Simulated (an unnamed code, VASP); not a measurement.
**Ca: VASP beside the unnamed code**

```xyz
1
Lattice="0.0000 2.6812 2.6812 2.6812 0.0000 2.6812 2.6812 2.6812 0.0000" Properties=species:S:1:pos:R:3 pbc="T T T"
Ca    0.0000    0.0000    0.0000
```

Alike in both runs: task single point; functional LDA; k mesh 14 × 14 × 14; occupations gaussian, width 0.05 eV; no spin polarisation.

|  | VASP | unnamed code |
| --- | --- | --- |
| version | VASP 6.6.1 | unnamed code |
| potentials or method | VASP PAW LDA potentials, release 64 (Ca_sv) | scalar-relativistic, plane waves, PAW |
| plane-wave cutoff (eV) | 500 | 420 |
| valence electrons in the cell | 10 | 10 |

|  | VASP | unnamed code | unnamed code less VASP |
| --- | --- | --- | --- |
| pressure (GPa) | -0.3 | -0.3 | +0.01 |

LDA's correlation is that of Perdew and Zunger in VASP and of Perdew and Wang (1992) in the unnamed code.
